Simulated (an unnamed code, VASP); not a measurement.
**Two plane-wave programs on CdSe**

The input INCAR:

```
SYSTEM = CdSe
ALGO     = Normal         ! electronic algorithm
EDIFF    = 1E-6           ! SCF threshold, eV
ENCUT    = 500            ! plane-wave cutoff, eV
GGA      = PE             ! functional
GGA_COMPAT= .False.      
ISIF     = 2              ! what is computed and relaxed
ISMEAR   = 0              ! smearing method
LASPH    = .True.         ! aspherical terms in the spheres
LCHARG   = .True.         ! write CHGCAR
LELF     = .True.         ! ELF
LREAL    = .False.        ! projectors in reciprocal space
LVHAR    = .True.       
LWAVE    = .False.        ! write WAVECAR
NBANDS   = 26             ! bands
NELM     = 120            ! most SCF steps
PREC     = Accurate       ! precision mode
SIGMA    = 0.05           ! smearing width, eV
```

File KPOINTS:

```
k-points
0
Gamma
  9 9 4
  0 0 0
```

POSCAR

```
CdSe
1.0
    4.2984999142      0.0000000000      0.0000000000
   -2.1492499571      3.7226101239      0.0000000000
    0.0000000000      0.0000000000      7.0152000000
Cd Se
2 2
Direct
    0.6666666667      0.3333333333      0.0000000000
    0.3333333333      0.6666666667      0.5000000000
    0.6666666667      0.3333333333      0.3856910708
    0.3333333333      0.6666666667      0.8856910708
```

Input for the unnamed code:

```yaml
crystal:
  lattice:
    - [4.2984999142, 0.0, 0.0]
    - [-2.1492499571, 3.7226101239, 0.0]
    - [0.0, 0.0, 7.0152]
  atoms:
    - { symbol: Cd, position: [0.6666666667, 0.3333333333, 0.0] }
    - { symbol: Cd, position: [0.3333333333, 0.6666666667, 0.5] }
    - { symbol: Se, position: [0.6666666667, 0.3333333333, 0.3856910708] }
    - { symbol: Se, position: [0.3333333333, 0.6666666667, 0.8856910708] }
basis:
  ecutwfc: 420
kpoints:
  mp_grid: { grid: [9, 9, 4] }
hamiltonian:
  xc: pbe
scf:
  occupations: { method: gaussian, width: 0.05 }
output:
  forces: true
  stress: true
  eigenvalues: true
```

Change from the starting cell: all Se atoms moved +0.075 Å, as atom 3 along Cartesian [0 0 1].

Alike in both runs: task single point; functional PBE; k mesh 9 × 9 × 4; occupations gaussian, width 0.05 eV; no spin polarisation.

|  | VASP | unnamed code |
| --- | --- | --- |
| version | VASP 6.6.1 | unnamed code |
| potentials or method | VASP PAW PBE potentials, release 64 (Cd, Se) | scalar-relativistic, plane waves, PAW |
| plane-wave cutoff (eV) | 500 | 420 |
| valence electrons in the cell | 36 | 72 |

The unnamed code gave:

| Item | Value |
| --- | --- |
| gap on the k mesh at the Fermi level (eV) | 0.71 |
| least direct gap on the mesh (eV) | 0.71 |
| pressure (GPa) | 3.1 |
| traceless stress, the component that is largest in VASP (GPa) | -1.43 |
| rms of the force components (eV/Å) | 0.172 |

What did VASP give for the same quantities?

gap on the k mesh at the Fermi level (eV): 0.71; least direct gap on the mesh (eV): 0.71; pressure (GPa): 3.4; traceless stress, the component that is largest in VASP (GPa): -1.48; rms of the force components (eV/Å): 0.178.

Atom by atom the forces differ by 0.006 eV/Å (rms over components). VASP's potentials hold 36 valence electrons a cell and the unnamed code's 72, so a difference there can come from the potentials and not from the codes.

Cost of the runs:

|  | unnamed code | VASP |
| --- | --- | --- |
| wall time | 11 s | not given |
| run on | 1 thread | 1 core |
| processor | not recorded | Intel Xeon 8259CL |
| launch command | `dft run input.yaml --threads 1 --pin off --max-ram 1228MiB --backend cpu --events-out ev --progress --plain --runs-dir out` | `mpirun -np 1 vasp_std > vasp.out` |

Each time is that of a single run on a shared host, so it is rough. A run may also have computed things that aren't shown. The unnamed code was a development build.
